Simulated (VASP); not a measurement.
# SiC in VASP: single point with PBE+D3(BJ)

Aim: the single point of SiC with PBE+D3(BJ).

Program: VASP 6.6.1. These are calculated values, not measurements. Logs are shortened: lines on timing, memory, paths and dates and some standing lists are left out, and cuts for length are marked.

## Step 1: The cell of the first run

The cell holds a slab with vacuum, 8 atoms: a = 6.251 Å, b = 6.251 Å, c = 21.100 Å, α = 90.00°, β = 90.00°, γ = 120.00°.

## Step 2: Single point, PBE+D3(BJ)

File INCAR:

```
PREC = Accurate ; ENCUT = 520
EDIFF = 1E-6 ; ISMEAR = 0
SIGMA = 0.04 ; LREAL = False
LASPH = True ; NELM = 120
ALGO = Normal ; ISIF = 2
LWAVE = False ; LCHARG = False
LDIPOL = True ; IDIPOL = 3
DIPOL = 0.5 0.5 0.646 ; GGA = PE
IVDW = 12 ; NBANDS = 26
GGA_COMPAT = False ; NELMDL = -8
```

File KPOINTS:

```
Automatic mesh
0
Gamma
  6 6 1
```

File POSCAR:

```
SiC
1.0
    0.0000000284      6.2509232056      0.0000000000
   -5.4134583073     -3.1254615782      0.0000000000
    0.0000000000      0.0000000000     21.1000000000
Si C
4 4
Direct
    0.1666666667      0.3333333333      0.6447898416
    0.1650476577      0.8317684334      0.6447636873
    0.6656021892      0.3328303001      0.6457244045
    0.6651156266      0.8333932167      0.6447876120
    0.3322648919      0.1650409488      0.6462075748
    0.3322856946      0.6661704311      0.6457614543
    0.8333967252      0.1672881756      0.6462313261
    0.8311541473      0.6661599242      0.6462084423
```

Potentials or basis: VASP PAW PBE potentials, release 64 (Si, C).

On the command line:

```sh
cat potpaw_PBE.64/Si/POTCAR potpaw_PBE.64/C/POTCAR > POTCAR
mpirun -np 1 vasp_std > vasp.out
```

OUTCAR:

```text
PREC = Accurate
   ENCUT = 520
   EDIFF = 1E-6
   ISMEAR = 0
   LREAL = False
   LASPH = True
   NELM = 120
   ISIF = 2
   GGA = PE
   IVDW = 12
   NELMDL = -8
 IVDW          = 12

 ion  position               nearest neighbor table
   1  0.167  0.333  0.645-   6 1.80   7 1.80   5 1.81   3 3.12   2 3.12   4 3.12   4 3.13   2 3.13
                             3 3.13
   2  0.165  0.832  0.645-   6 1.80   5 1.80   8 1.81   3 3.12   1 3.12   4 3.12   4 3.13   1 3.13
                             3 3.13
   3  0.666  0.333  0.646-   8 1.80   7 1.80   5 1.80   1 3.12   2 3.12   4 3.12   4 3.13   2 3.13
                             1 3.13
   4  0.665  0.833  0.645-   6 1.80   8 1.80   7 1.81   3 3.12   1 3.12   2 3.12   2 3.13   1 3.13
                             3 3.13
   5  0.332  0.165  0.646-   2 1.80   3 1.80   1 1.81
   6  0.332  0.666  0.646-   4 1.80   1 1.80   2 1.80
   7  0.833  0.167  0.646-   1 1.80   3 1.80   4 1.81
   8  0.831  0.666  0.646-   4 1.80   3 1.80   2 1.81

  LATTYP: Found a hexagonal cell.
 ALAT       =     6.2509232056
 C/A-ratio  =     3.3755013949

  Lattice vectors:

 A1 = (   0.0000000284,   6.2509232056,   0.0000000000)
 A2 = (  -5.4134583073,  -3.1254615782,   0.0000000000)
 A3 = (   0.0000000000,   0.0000000000,  21.1000000000)

Analysis of symmetry for initial positions (statically):
=====================================================================
 Subroutine PRICEL returns:
 Original cell was already a primitive cell.

 Routine SETGRP: Setting up the symmetry group for a
 hexagonal supercell.

 Subroutine GETGRP returns: Found  1 space group operations
 (whereof  1 operations were pure point group operations)
 out of a pool of 24 trial point group operations.

The static configuration has the point symmetry C_1 .

Analysis of symmetry for dynamics (positions and initial velocities):
=====================================================================
 Subroutine PRICEL returns:
 Original cell was already a primitive cell.

 Routine SETGRP: Setting up the symmetry group for a
 hexagonal supercell.

 Subroutine GETGRP returns: Found  1 space group operations
 (whereof  1 operations were pure point group operations)
 out of a pool of 24 trial point group operations.

The dynamic configuration has the point symmetry C_1 .

 Subroutine INISYM returns: Found  1 space group operations
 (whereof  1 operations are pure point group operations),
 and found     1 'primitive' translations

----------------------------------------------------------------------------------------

                                     Primitive cell

  volume of cell :     714.0053

  direct lattice vectors                    reciprocal lattice vectors
     0.000000028  6.250923206  0.000000000    -0.092362399  0.159976370  0.000000000
    -5.413458307 -3.125461578  0.000000000    -0.184724800  0.000000001  0.000000000
     0.000000000  0.000000000 21.100000000     0.000000000  0.000000000  0.047393365

  length of vectors
     6.250923206  6.250923206 21.100000000     0.184724800  0.184724800  0.047393365

  position of ions in fractional coordinates (direct lattice)
     0.166666667  0.333333333  0.644789842
     0.165047658  0.831768433  0.644763687
     0.665602189  0.332830300  0.645724405
     0.665115627  0.833393217  0.644787612
     0.332264892  0.165040949  0.646207575
     0.332285695  0.666170431  0.645761454
     0.833396725  0.167288176  0.646231326
     0.831154147  0.666159924  0.646208442

  ion indices of the primitive-cell ions
   primitive index   ion index
                 1           1
                 2           2
                 3           3
                 4           4
                 5           5
                 6           6
                 7           7
                 8           8

----------------------------------------------------------------------------------------

 KPOINTS: Automatic mesh

Automatic generation of k-mesh.
 Grid dimensions read from file:
 generate k-points for:    6    6    1

 Generating k-lattice:

  Cartesian coordinates                     Fractional coordinates (reciprocal lattice)
    -0.015393733  0.026662728  0.000000000     0.166666667 -0.000000000  0.000000000
    -0.030787467  0.000000000  0.000000000     0.000000000  0.166666667  0.000000000
     0.000000000  0.000000000  0.047393365     0.000000000  0.000000000  1.000000000

  Length of vectors
     0.030787467  0.030787467  0.047393365

  Shift w.r.t. Gamma in fractional coordinates (k-lattice)
     0.000000000  0.000000000  0.000000000

 Subroutine IBZKPT returns following result:
 ===========================================

 Found     20 irreducible k-points:

 Following reciprocal coordinates:
            Coordinates               Weight
  0.000000  0.000000  0.000000      1.000000
  0.166667  0.000000  0.000000      2.000000
  0.000000  0.166667  0.000000      2.000000
 -0.166667  0.166667  0.000000      2.000000
  0.333333  0.000000  0.000000      2.000000
  0.000000  0.333333  0.000000      2.000000
[... 12 lines left out ...]
  0.500000 -0.166667  0.000000      2.000000
  0.333333  0.333333  0.000000      2.000000
   k-points           NKPTS =     20   k-points in BZ     NKDIM =     20   number of bands    NBANDS=     26
   number of dos      NEDOS =    301   number of ions     NIONS =      8
   total plane-waves  NPLWV = 368640
   dimension x,y,z NGX =    48 NGY =   48 NGZ =  160
   dimension x,y,z NGXF=    96 NGYF=   96 NGZF=  320
   ions per type =               4   4
   NGX,Y,Z   is equivalent  to a cutoff of  12.77, 12.77, 12.61 a.u.
   NGXF,Y,Z  is equivalent  to a cutoff of  25.53, 25.53, 25.21 a.u.
 SYSTEM =  unknown system
   PREC   = accura    normal or accurate (medium, high low for compatibility)
   ISTART =      0    job   : 0-new  1-cont  2-samecut
   ICHARG =      2    charge: 1-file 2-atom 10-const
   ISPIN  =      1    spin polarized calculation?
   LNONCOLLINEAR =      F non collinear calculations
   LSORBIT =      F    spin-orbit coupling
   LASPH  =      T    aspherical Exc in radial PAW
   ENCUT  =  520.0 eV  38.22 Ry    6.18 a.u.  11.62 11.62 39.23*2*pi/ulx,y,z
   NELM   =    120;   NELMIN=  2; NELMDL= -8     # of ELM steps
   EDIFF  = 0.1E-05   stopping-criterion for ELM
   LREAL  =      F    real-space projection
[... 7 lines left out ...]
   TEBEG  =    0.0;   TEEND  =   0.0 temperature during run
   PSTRESS=    0.0 pullay stress
   NELECT =      32.0000    total number of electrons
   NUPDOWN=      -1.0000    fix difference up-down
   EMIN   =  10.00;   EMAX   =-10.00  energy-range for DOS
   EFERMI =   0.00;   METHOD = LEGACY
   ISMEAR =     0;   SIGMA  =   0.04  broadening in eV -4-tet -1-fermi 0-gaus
   EFERMI_NEDOS =   21; number of points for ismear=-14 and -15
   IALGO  =     38    algorithm
   IMIX   =      4    mixing-type and parameters
     AMIX     =   0.40;   BMIX     =  1.00
     AMIX_MAG =   1.60;   BMIX_MAG =  1.00
  volume/ion in A,a.u.               =      89.25       602.29
  Fermi-wavevector in a.u.,A,eV,Ry     =   0.581511  1.098896  4.600873  0.338155
  Thomas-Fermi vector in A             =   1.626046
   LORBIT       =      0    0 simple, 1 ext, 2 COOP (PROOUT), +10 PAW based schemes
   GGA     = PE    functional components
   LHFCALC =     F    Hartree Fock is set to
   AEXX    =    0.0000 exact exchange contribution
   IVDW    =    12    specifies the selected vdW correction
   LEPSILON=     F    determine dielectric tensor
   LRPA    =     F    only Hartree local field effects (RPA)
 non-spin polarized calculation
 Gauss-broadening in eV      SIGMA  =   0.04
  energy-cutoff  :      520.00
  volume of cell :      714.01
 maximum number of plane-waves:     19254
 NGX is ok and might be reduce to    48
   NGX = 23   NGY = 23   NGZ = 79

 dipolmoment           0.000000      0.000000     -0.000003 electrons x Angstroem

 number of electron      32.0000002 magnetization

 dipolmoment           0.000000      0.000000      0.020907 electrons x Angstroem

 Free energy of the ion-electron system (eV)
  ---------------------------------------------------
  ext. energy  EPLUGINS =         0.00000000
  ---------------------------------------------------
  free energy    TOTEN  =       -56.16496202 eV

  energy without entropy =      -56.16496202  energy(sigma->0) =      -56.16496202

 E-fermi :  -3.3161     XC(G=0):  -2.0601

 val. band max:       -3.4942776422   @ k =   0.3333   0.3333   0.0000
 cond. band min:      -1.0393014562   @ k =   0.3333   0.3333   0.0000
 fundamental gap:      2.4549761860
 Fermi energy:        -3.3160930118

 k-point     1 :       0.0000    0.0000    0.0000
  band No.  band energies     occupation
      1     -17.0682      2.00000
      2     -14.2177      2.00000
      3     -14.1864      2.00000
      4     -14.1863      2.00000
      5     -11.3345      2.00000
      6     -11.3345      2.00000
[... 18 lines left out ...]
     25       1.5579      0.00000
     26       2.1623      0.00000

 k-point     2 :       0.1667    0.0000    0.0000
  band No.  band energies     occupation
      1     -16.9565      2.00000
      2     -14.6176      2.00000
      3     -14.2653      2.00000
      4     -14.2455      2.00000
      5     -11.1103      2.00000
      6     -11.0946      2.00000
[... 18 lines left out ...]
     25       1.7079      0.00000
[... 492 lines left out ...]
     25       2.4076      0.00000
     26       2.7127      0.00000

 k-point    20 :       0.3333    0.3333    0.0000
  band No.  band energies     occupation
      1     -15.7942      2.00000
      2     -15.7696      2.00000
      3     -15.7624      2.00000
      4     -13.6193      2.00000
      5     -10.7691      2.00000
      6      -9.0726      2.00000
[... 18 lines left out ...]
     25       2.8276      0.00000
     26       2.8299      0.00000

------------------------ aborting loop because EDIFF is reached ----------------------------------------

 vacuum level on the upper side and lower side of the slab       (xc-potential included)        -0.067        -0.176

 Edisp (eV)   -0.96015

 E8    (eV) :    -0.3812

  FORCE on cell =-STRESS in cart. coord.  units (eV):
  Direction    XX          YY          ZZ          XY          YZ          ZX
  --------------------------------------------------------------------------------------
  -------------------------------------------------------------------------------------
  Total      -5.08725    -5.08695    -0.04123    -0.00009     0.00006     0.00008
  in kB     -11.41542   -11.41475    -0.09252    -0.00020     0.00012     0.00018
  external pressure =       -7.64 kB  Pullay stress =        0.00 kB

 VOLUME and BASIS-vectors are now :
 -----------------------------------------------------------------------------
  energy-cutoff  :      520.00
  volume of cell :      714.01
      direct lattice vectors                 reciprocal lattice vectors
     0.000000028  6.250923206  0.000000000    -0.092362399  0.159976370  0.000000000
    -5.413458307 -3.125461578  0.000000000    -0.184724800  0.000000001  0.000000000
     0.000000000  0.000000000 21.100000000     0.000000000  0.000000000  0.047393365

 POSITION                                       TOTAL-FORCE (eV/Angst)
 -----------------------------------------------------------------------------------
     -1.80449      0.00000     13.60507         0.119869      0.019153      0.164728
     -4.50274     -1.56796     13.60451        -0.043550     -0.113527      0.168119
     -1.80176      3.12038     13.62478         0.000733      0.000159      0.030264
     -4.51154      1.55285     13.60502        -0.077185      0.094463      0.165133
     -0.89344      1.56113     13.63498        -0.072910     -0.056891     -0.131324
     -3.60629     -0.00500     13.62557         0.000504     -0.000907     -0.133396
     -0.90561      4.68665     13.63548         0.086648     -0.034571     -0.132032
     -3.60623      3.11342     13.63500        -0.014111      0.092120     -0.131491
 -----------------------------------------------------------------------------------
    total drift:                               -0.000099      0.000182      0.000100

  FREE ENERGIE OF THE ION-ELECTRON SYSTEM (eV)
  ---------------------------------------------------
  free  energy   TOTEN  =       -57.1251117715 eV

  energy  without entropy=      -57.1251117715  energy(sigma->0) =      -57.12511177

 vacuum level on the upper side and lower side of the slab         1.521         1.409
```

It took 19 min on 1 thread of Oxide Virtual Turin-like, shared host; peak memory 0.81 GiB.

What came out:

```
Free energy                : -57.1251 eV
Largest force              : 0.207 eV/Å
Band gap on the k mesh     : 2.46 eV
Dispersion energy per atom : -0.120 eV
```

Forces on the atoms (eV/Å):
```
Si   0.120  0.019  0.165
Si  -0.044 -0.114  0.168
Si   0.001  0.000  0.030
Si  -0.077  0.094  0.165
C   -0.073 -0.057 -0.131
C    0.001 -0.001 -0.133
C    0.087 -0.035 -0.132
C   -0.014  0.092 -0.131
```
